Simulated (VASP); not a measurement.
## Mg: relaxation of cell and atoms with PBE

The system is Mg.

```xyz
4
Lattice="5.0857 0.0000 0.0000 0.0000 1.5464 7.9680 0.0000 -1.5464 7.9680" Properties=species:S:1:pos:R:3 pbc="T T T"
Mg    0.0000    0.0000   15.9356
Mg    0.0000    0.0000   10.6933
Mg    0.0000    0.0000    5.3489
Mg    2.5429    0.0000    8.7499
```

This cell differs from its parent crystal: atoms taken out.

```
Program                : VASP 6.6.1
Task                   : relaxation of cell and atoms
Functional             : PBE
Potentials or basis    : VASP PAW PBE potentials, release 64 (Mg)
Cutoff                 : 600 eV
k mesh                 : 8 × 12 × 12
Occupations            : gaussian, width 0.1 eV
Spin                   : no spin polarisation
Dipole correction      : no
Further INCAR settings : ALGO = Fast; EDIFF = 1e-06; IBRION = 2; EDIFFG = -0.025; NSW = 90; ISIF = 3
```

```
Relaxed volume                        : 31.12 Å³/atom
Relaxed cell                          : a = 5.055 Å, b = 8.009 Å, c = 8.009 Å, α = 22.57°, β = 90.00°, γ = 90.00°
Space group after relaxing (to 0.1 Å) : Amm2 (No. 38)
Energy gained by relaxing             : 2.1 meV/atom
Ionic steps                           : 12
Pressure after relaxing               : 0.0 GPa
Largest force after relaxing          : 0.024 eV/Å
Band gap on the k mesh                : zero (bands 4 and 5 overlap by 2.25 eV)
```

Forces in eV/Å, atoms in the order of the input:
```
Mg   0.000  0.000  0.004
Mg   0.000  0.000  0.024
Mg   0.000  0.000 -0.016
Mg   0.000  0.000 -0.012
```

Stress tensor (GPa, compression positive):
```
-0.08  0.00  0.00
 0.00 -0.04  0.00
 0.00  0.00  0.11
```

The path:
```
step  energy change (eV)  largest force (eV/Å)  pressure (GPa)  volume (Å³)
   1              0.0000                0.0851           -0.10       125.33
   2             -0.0039                0.0557           -0.08       124.98
   3             -0.0059                0.0386           -0.05       124.49
   4             -0.0059                0.0390           -0.06       124.47
   5             -0.0062                0.0379            0.00       124.20
   6             -0.0063                0.0364            0.07       123.82
   7             -0.0065                0.0349            0.06       123.90
   8             -0.0070                0.0304            0.03       124.12
   9             -0.0073                0.0534           -0.04       124.58
  10             -0.0076                0.0502           -0.04       124.57
  11             -0.0081                0.0411           -0.03       124.54
  12             -0.0085                0.0241            0.00       124.46
```

Final structure:
```
CELL_PARAMETERS angstrom
5.05498 0.00000 0.00000
0.00000 1.56749 7.85401
0.00000 -1.56749 7.85401
ATOMIC_POSITIONS crystal
Mg 0.00000 0.00289 0.00289
Mg 0.00000 0.67117 0.67117
Mg 0.00000 0.33874 0.33874
Mg 0.50000 0.54290 0.54290
```

Levels at points of the mesh, in eV from the Fermi level:
```
           k point  band 1  band 2  band 3  band 4  band 5  band 6  band 7  band 8
(0.00, 0.00, 0.00)   -6.11   -3.50   -3.23   -0.61    0.36    2.42    2.47    2.50
(0.50, 0.00, 0.00)   -5.22   -4.00   -2.84   -2.59   -0.55    0.00    3.93    4.33
(0.00, 0.50, 0.00)   -2.42   -2.15   -0.78   -0.44    1.17    1.83    2.71    3.17
(0.50, 0.50, 0.00)   -1.63   -1.20   -0.47   -0.37   -0.10    0.38    2.06    2.28
(0.00, 0.50, 0.50)   -5.91   -4.70   -0.85   -0.51   -0.42    0.75    1.30    2.62
(0.50, 0.50, 0.50)   -4.87   -4.23   -3.94   -1.39   -0.25    0.67    2.21    2.75
```

It took 20 min on 1 thread of Intel(R) Xeon(R) 6975P-C (Granite Rapids), with other jobs on the host, peak memory 0.68 GiB.

Caveat: the cell differs from its parent crystal (atoms taken out).
